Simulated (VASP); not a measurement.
# C: single point with r2SCAN+rVV10

C:

```xyz
2
Lattice="0.0000 1.7610 1.7610 1.7610 0.0000 1.7610 1.7610 1.7610 0.0000" Properties=species:S:1:pos:R:3 pbc="T T T"
C     0.0000    0.0000    0.0000
C     0.8805    0.8805    0.8805
```

```yaml
Program: VASP 6.6.1
Task: single point
Functional: r2SCAN
Dispersion: rVV10
Potentials_or_basis: VASP PAW PBE potentials, release 64 (C)
Cutoff: 660 eV
k_mesh: 12 × 12 × 12
Occupations: gaussian, width 0.02 eV
Spin: no spin polarisation
```

```json
{
 "Pressure": "14.8 GPa",
 "Band gap on the k mesh": "4.41 eV (least direct gap 5.93 eV)"
}
```

Levels at points of the mesh, in eV from the valence-band top:
```tsv
k point	band 1	band 2	band 3	band 4	band 5	band 6	band 7	band 8	band 9
(0.00, 0.00, 0.00)	-23.24	0.00	0.00	0.00	5.93	5.93	5.93	14.73	20.85
(0.50, 0.00, 0.00)	-17.06	-14.50	-3.08	-3.08	9.02	9.02	9.66	17.02	23.74
(0.50, 0.50, 0.00)	-13.88	-13.88	-6.91	-6.91	5.05	5.05	18.48	18.48	25.34
```

Wall time 66 s on 1 thread of Intel Xeon 8481C, on a shared host, peak memory 0.21 GiB.

Caveat: the cell stands under pressure; the PAW data sets were made with another functional, which shifts forces and pressure a little. r2SCAN opens gaps a little over a GGA but as a rule still falls short of measured ones.
